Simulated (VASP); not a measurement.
# CdSe (F-43m) in VASP: single point with r2SCAN

Aim: the single point of CdSe with r2SCAN.

Everything below comes from runs of VASP 6.6.1. Logs are shortened: lines on timing, memory, paths and dates and some standing lists are left out, and cuts for length are marked.

## (1) The cell of the first run

Symmetry: F-43m, No. 216, cubic system. Conventional cell: a = 6.140 Å, b = 6.140 Å, c = 6.140 Å, α = 90.00°, β = 90.00°, γ = 90.00°. Cd (site symmetry -43m) has 4 Se at 2.66 Å within 3.5 Å. Se (site symmetry -43m) has 4 Cd at 2.66 Å within 3.5 Å.

## (2) Single point, r2SCAN

Contents of POSCAR:

```
CdSe
1.0
    0.0000000000      3.0700000000      3.0700000000
    3.0700000000      0.0000000000      3.0700000000
    3.0700000000      3.0700000000      0.0000000000
Cd Se
1 1
Direct
    0.0000000000      0.0000000000      0.0000000000
    0.2500000000      0.2500000000      0.2500000000
```

Contents of INCAR.step1:

```
SYSTEM = CdSe
PREC = Accurate
ENCUT = 550
ISMEAR = 0
SIGMA = 0.01
LREAL = .False.
LASPH = .True.
NELM = 120
NBANDS = 16
GGA = PE
ALGO = Normal
EDIFF = 1E-5
LWAVE = .True.
LCHARG = .False.
GGA_COMPAT = .False.
```

Contents of INCAR.step2:

```
SYSTEM = CdSe
PREC = Accurate
ENCUT = 550
EDIFF = 1E-6
ISMEAR = 0
SIGMA = 0.01
LREAL = .False.
LASPH = .True.
NELM = 120
ALGO = Normal
ISIF = 2
LWAVE = .False.
LCHARG = .False.
METAGGA = R2SCAN
LMIXTAU = .True.
NBANDS = 16
ISTART = 1
GGA_COMPAT = .False.
```

Contents of KPOINTS:

```
Automatic mesh
0
Gamma
  8 8 8
  0 0 0
```

Potentials or basis: VASP PAW PBE potentials, release 64 (Cd, Se).

On the command line:

```bash
cat potpaw_PBE.64/Cd/POTCAR potpaw_PBE.64/Se/POTCAR > POTCAR
cp INCAR.step1 INCAR
mpirun -np 1 vasp_std > vasp.out
cp INCAR.step2 INCAR
mpirun -np 1 vasp_std > vasp.out
```

OUTCAR:

```text
SYSTEM = CdSe
   PREC = Accurate
   ENCUT = 550
   EDIFF = 1E-6
   ISMEAR = 0
   LREAL = .False.
   LASPH = .True.
   NELM = 120
   ISIF = 2
   METAGGA = R2SCAN
   ISTART = 1

 ion  position               nearest neighbor table
   1  0.000  0.000  0.000-   2 2.66   2 2.66   2 2.66   2 2.66
   2  0.250  0.250  0.250-   1 2.66   1 2.66   1 2.66   1 2.66

  LATTYP: Found a face centered cubic cell.
 ALAT       =     6.1400000000

  Lattice vectors:

 A1 = (   0.0000000000,   3.0700000000,   3.0700000000)
 A2 = (   3.0700000000,   0.0000000000,   3.0700000000)
 A3 = (   3.0700000000,   3.0700000000,   0.0000000000)

Analysis of symmetry for initial positions (statically):
=====================================================================
 Subroutine PRICEL returns:
 Original cell was already a primitive cell.

 Routine SETGRP: Setting up the symmetry group for a
 face centered cubic supercell.

 Subroutine GETGRP returns: Found 24 space group operations
 (whereof 24 operations were pure point group operations)
 out of a pool of 48 trial point group operations.

The static configuration has the point symmetry T_d .

Analysis of symmetry for dynamics (positions and initial velocities):
=====================================================================
 Subroutine PRICEL returns:
 Original cell was already a primitive cell.

 Routine SETGRP: Setting up the symmetry group for a
 face centered cubic supercell.

 Subroutine GETGRP returns: Found 24 space group operations
 (whereof 24 operations were pure point group operations)
 out of a pool of 48 trial point group operations.

The dynamic configuration has the point symmetry T_d .

 Subroutine INISYM returns: Found 24 space group operations
 (whereof 24 operations are pure point group operations),
 and found     1 'primitive' translations

----------------------------------------------------------------------------------------

                                     Primitive cell

  volume of cell :      57.8689

  direct lattice vectors                    reciprocal lattice vectors
     0.000000000  3.070000000  3.070000000    -0.162866450  0.162866450  0.162866450
     3.070000000  0.000000000  3.070000000     0.162866450 -0.162866450  0.162866450
     3.070000000  3.070000000  0.000000000     0.162866450  0.162866450 -0.162866450

  length of vectors
     4.341635636  4.341635636  4.341635636     0.282092965  0.282092965  0.282092965

  position of ions in fractional coordinates (direct lattice)
     0.000000000  0.000000000  0.000000000
     0.250000000  0.250000000  0.250000000

  ion indices of the primitive-cell ions
   primitive index   ion index
                 1           1
                 2           2

----------------------------------------------------------------------------------------

 KPOINTS: Automatic mesh

Automatic generation of k-mesh.
 Grid dimensions read from file:
 generate k-points for:    8    8    8

 Generating k-lattice:

  Cartesian coordinates                     Fractional coordinates (reciprocal lattice)
    -0.020358306  0.020358306  0.020358306     0.125000000  0.000000000  0.000000000
     0.020358306 -0.020358306  0.020358306     0.000000000  0.125000000  0.000000000
     0.020358306  0.020358306 -0.020358306     0.000000000  0.000000000  0.125000000

  Length of vectors
     0.035261621  0.035261621  0.035261621

  Shift w.r.t. Gamma in fractional coordinates (k-lattice)
     0.000000000  0.000000000  0.000000000

 Subroutine IBZKPT returns following result:
 ===========================================

 Found     29 irreducible k-points:

 Following reciprocal coordinates:
            Coordinates               Weight
  0.000000  0.000000  0.000000      1.000000
  0.125000  0.000000  0.000000      8.000000
  0.250000  0.000000  0.000000      8.000000
  0.375000  0.000000  0.000000      8.000000
  0.500000  0.000000  0.000000      4.000000
  0.125000  0.125000  0.000000      6.000000
[... 16 lines left out ...]
  0.500000  0.250000  0.125000     48.000000
 -0.375000  0.250000  0.125000     24.000000
 [... further k-points ...]
   k-points           NKPTS =     29   k-points in BZ     NKDIM =     29   number of bands    NBANDS=     16
   number of dos      NEDOS =    301   number of ions     NIONS =      2
   total plane-waves  NPLWV =  46656
   dimension x,y,z NGX =    36 NGY =   36 NGZ =   36
   dimension x,y,z NGXF=    72 NGYF=   72 NGZF=   72
   ions per type =               1   1
   NGX,Y,Z   is equivalent  to a cutoff of  13.78, 13.78, 13.78 a.u.
   NGXF,Y,Z  is equivalent  to a cutoff of  27.57, 27.57, 27.57 a.u.
 SYSTEM =  CdSe
   PREC   = accura    normal or accurate (medium, high low for compatibility)
   ISTART =      1    job   : 0-new  1-cont  2-samecut
   ICHARG =      0    charge: 1-file 2-atom 10-const
   ISPIN  =      1    spin polarized calculation?
   LNONCOLLINEAR =      F non collinear calculations
   LSORBIT =      F    spin-orbit coupling
   LASPH  =      T    aspherical Exc in radial PAW
   ENCUT  =  550.0 eV  40.42 Ry    6.36 a.u.   8.30  8.30  8.30*2*pi/ulx,y,z
   NELM   =    120;   NELMIN=  2; NELMDL=  0     # of ELM steps
   EDIFF  = 0.1E-05   stopping-criterion for ELM
   LREAL  =      F    real-space projection
   EDIFFG = 0.1E-04   stopping-criterion for IOM
   NSW    =      0    number of steps for IOM
   IBRION =     -1    ionic relax: 0-MD 1-quasi-New 2-CG
   NFREE  =      0    steps in history (QN), initial steepest desc. (CG)
   ISIF   =      2    stress and relaxation
   ISYM   =      2    0-nonsym 1-usesym 2-fastsym
   POTIM  = 0.5000    time-step for ionic-motion
   TEBEG  =    0.0;   TEEND  =   0.0 temperature during run
   PSTRESS=    0.0 pullay stress
   NELECT =      18.0000    total number of electrons
   NUPDOWN=      -1.0000    fix difference up-down
   EMIN   =  10.00;   EMAX   =-10.00  energy-range for DOS
   EFERMI =   0.00;   METHOD = LEGACY
   ISMEAR =     0;   SIGMA  =   0.01  broadening in eV -4-tet -1-fermi 0-gaus
   EFERMI_NEDOS =   21; number of points for ismear=-14 and -15
   IALGO  =     38    algorithm
   IMIX   =      4    mixing-type and parameters
     AMIX     =   0.40;   BMIX     =  1.00
     AMIX_MAG =   1.60;   BMIX_MAG =  1.00
  volume/ion in A,a.u.               =      28.93       195.26
  Fermi-wavevector in a.u.,A,eV,Ry     =   1.109219  2.096120 16.740156  1.230367
  Thomas-Fermi vector in A             =   2.245756
   LORBIT       =      0    0 simple, 1 ext, 2 COOP (PROOUT), +10 PAW based schemes
   METAGGA = R2SCAN    functional components
   LHFCALC =     F    Hartree Fock is set to
   AEXX    =    0.0000 exact exchange contribution
   IVDW    =     0    specifies the selected vdW correction
   LEPSILON=     F    determine dielectric tensor
   LRPA    =     F    only Hartree local field effects (RPA)
 non-spin polarized calculation
 Gauss-broadening in eV      SIGMA  =   0.01
  energy-cutoff  :      550.00
  volume of cell :       57.87
 maximum number of plane-waves:      1719
 NGX is ok and might be reduce to    36

 number of electron      17.9999997 magnetization

 Free energy of the ion-electron system (eV)
  ---------------------------------------------------
  ext. energy  EPLUGINS =         0.00000000
  ---------------------------------------------------
  free energy    TOTEN  =       -35.91605199 eV

  energy without entropy =      -35.91605199  energy(sigma->0) =      -35.91605199

 E-fermi :   0.4642     XC(G=0):  -9.2927

 val. band max:        0.4214176659   @ k =   0.0000   0.0000   0.0000
 cond. band min:       1.4438564693   @ k =   0.0000   0.0000   0.0000
 fundamental gap:      1.0224388034
 Fermi energy:         0.4641774486

 k-point     1 :       0.0000    0.0000    0.0000
  band No.  band energies     occupation
      1     -12.4380      2.00000
      2      -7.6546      2.00000
      3      -7.6546      2.00000
      4      -7.6546      2.00000
      5      -7.2844      2.00000
      6      -7.2844      2.00000
[... 8 lines left out ...]
     15      12.0078      0.00000
     16      12.0078      0.00000

 k-point     2 :       0.1250    0.0000    0.0000
  band No.  band energies     occupation
      1     -12.3867      2.00000
      2      -7.6379      2.00000
      3      -7.6379      2.00000
      4      -7.6044      2.00000
      5      -7.2851      2.00000
      6      -7.2851      2.00000
[... 8 lines left out ...]
     15      11.2202      0.00000
     16      11.3636      0.00000

 k-point     3 :       0.2500    0.0000    0.0000
  band No.  band energies     occupation
      1     -12.2615      2.00000
      2      -7.6011      2.00000
      3      -7.6011      2.00000
      4      -7.4386      2.00000
      5      -7.2821      2.00000
      6      -7.2821      2.00000
[... 8 lines left out ...]
     15      10.9803      0.00000
     16      10.9803      0.00000

 k-point     4 :       0.3750    0.0000    0.0000
  band No.  band energies     occupation
      1     -12.1350      2.00000
      2      -7.5712      2.00000
      3      -7.5712      2.00000
      4      -7.2704      2.00000
      5      -7.2704      2.00000
      6      -7.1696      2.00000
[... 8 lines left out ...]
     15      11.9080      0.00000
     16      11.9080      0.00000

 k-point     5 :       0.5000    0.0000    0.0000
  band No.  band energies     occupation
      1     -12.0825      2.00000
      2      -7.5613      2.00000
      3      -7.5613      2.00000
      4      -7.2624      2.00000
      5      -7.2624      2.00000
      6      -7.0011      2.00000
[... 8 lines left out ...]
     15      13.1351      0.00000
     16      13.1351      0.00000

 k-point     6 :       0.1250    0.1250    0.0000
  band No.  band energies     occupation
      1     -12.3696      2.00000
      2      -7.6217      2.00000
      3      -7.6217      2.00000
      4      -7.6093      2.00000
      5      -7.2946      2.00000
      6      -7.2763      2.00000
[... 8 lines left out ...]
     15      11.8670      0.00000
     16      12.1496      0.00000

 k-point     7 :       0.2500    0.1250    0.0000
  band No.  band energies     occupation
      1     -12.2693      2.00000
      2      -7.5963      2.00000
      3      -7.5825      2.00000
      4      -7.4901      2.00000
      5      -7.2955      2.00000
      6      -7.2686      2.00000
[... 8 lines left out ...]
     15      11.9397      0.00000
     16      12.3459      0.00000

 k-point     8 :       0.3750    0.1250    0.0000
  band No.  band energies     occupation
      1     -12.1436      2.00000
      2      -7.5669      2.00000
      3      -7.5487      2.00000
      4      -7.3280      2.00000
      5      -7.2600      2.00000
      6      -7.2054      2.00000
[... 8 lines left out ...]
     15      11.9562      0.00000
     16      12.5202      0.00000

 k-point     9 :       0.5000    0.1250    0.0000
  band No.  band energies     occupation
      1     -12.0667      2.00000
      2      -7.5503      2.00000
      3      -7.5372      2.00000
      4      -7.2873      2.00000
      5      -7.2600      2.00000
      6      -6.9909      2.00000
[... 8 lines left out ...]
     15      12.4378      0.00000
     16      13.1880      0.00000
[... 172 lines left out ...]
 k-point    19 :       0.5000    0.3750    0.0000
  band No.  band energies     occupation
      1     -11.9875      2.00000
      2      -7.4662      2.00000
      3      -7.4229      2.00000
      4      -7.3920      2.00000
      5      -7.2377      2.00000
      6      -6.9448      2.00000
[... 8 lines left out ...]
     15      13.5514      0.00000
     16      14.1799      0.00000

 k-point    20 :      -0.3750    0.3750    0.0000
  band No.  band energies     occupation
      1     -11.9806      2.00000
      2      -7.4905      2.00000
      3      -7.4413      2.00000
      4      -7.3475      2.00000
      5      -7.2561      2.00000
      6      -6.8564      2.00000
[... 8 lines left out ...]
     15      12.4720      0.00000
     16      14.9253      0.00000

 k-point    21 :       0.5000    0.5000    0.0000
  band No.  band energies     occupation
      1     -11.9705      2.00000
      2      -7.4508      2.00000
      3      -7.4016      2.00000
      4      -7.4015      2.00000
      5      -7.2288      2.00000
      6      -6.9347      2.00000
[... 8 lines left out ...]
     15      13.3914      0.00000
     16      14.3326      0.00000

 k-point    22 :       0.3750    0.2500    0.1250
  band No.  band energies     occupation
      1     -12.1689      2.00000
      2      -7.5601      2.00000
      3      -7.5407      2.00000
      4      -7.3861      2.00000
      5      -7.2746      2.00000
      6      -7.2392      2.00000
[... 8 lines left out ...]
     15      12.4868      0.00000
     16      13.6168      0.00000

 k-point    23 :       0.5000    0.2500    0.1250
  band No.  band energies     occupation
      1     -12.0686      2.00000
      2      -7.5304      2.00000
      3      -7.5145      2.00000
      4      -7.3256      2.00000
      5      -7.2632      2.00000
      6      -7.0527      2.00000
[... 8 lines left out ...]
     15      12.8674      0.00000
     16      13.5170      0.00000

 k-point    24 :      -0.3750    0.2500    0.1250
  band No.  band energies     occupation
      1     -12.0271      2.00000
      2      -7.5239      2.00000
      3      -7.5030      2.00000
      4      -7.3019      2.00000
      5      -7.2687      2.00000
      6      -6.9185      2.00000
[... 8 lines left out ...]
     15      12.5967      0.00000
     16      13.5967      0.00000

 [... further k-points ...]

------------------------ aborting loop because EDIFF is reached ----------------------------------------

  FORCE on cell =-STRESS in cart. coord.  units (eV):
  Direction    XX          YY          ZZ          XY          YZ          ZX
  --------------------------------------------------------------------------------------
  -------------------------------------------------------------------------------------
  Total        0.0192488      0.0192488      0.0192488      0.0000000      0.0000000     -0.0000000
  in kB        0.5329300      0.5329300      0.5329300      0.0000000      0.0000000     -0.0000000
  external PRESSURE =       0.5329300 kB  Pullay stress =       0.0000000 kB

 VOLUME and BASIS-vectors are now :
 -----------------------------------------------------------------------------
  energy-cutoff  :      550.00
  volume of cell :       57.87
      direct lattice vectors                 reciprocal lattice vectors
     0.000000000  3.070000000  3.070000000    -0.162866450  0.162866450  0.162866450
     3.070000000  0.000000000  3.070000000     0.162866450 -0.162866450  0.162866450
     3.070000000  3.070000000  0.000000000     0.162866450  0.162866450 -0.162866450

 POSITION                                       TOTAL-FORCE (eV/Angst)
 -----------------------------------------------------------------------------------
      0.00000      0.00000      0.00000         0.000000      0.000000      0.000000
      1.53500      1.53500      1.53500        -0.000000     -0.000000     -0.000000
 -----------------------------------------------------------------------------------
    total drift:                                0.000000      0.000000      0.000000

  FREE ENERGIE OF THE ION-ELECTRON SYSTEM (eV)
  ---------------------------------------------------
  free  energy   TOTEN  =       -35.9160519896 eV

  energy  without entropy=      -35.9160519896  energy(sigma->0) =      -35.91605199
```

Run time: 2.2 min. Hardware: 1 thread of Intel Xeon 8481C, shared host; peak memory 0.23 GiB.

Results:

* Free energy: -35.9161 eV
* Pressure: 0.1 GPa
* Band gap on the k mesh: 1.02 eV

Caveat: the PAW data sets were made with another functional, which shifts forces and pressure a little.
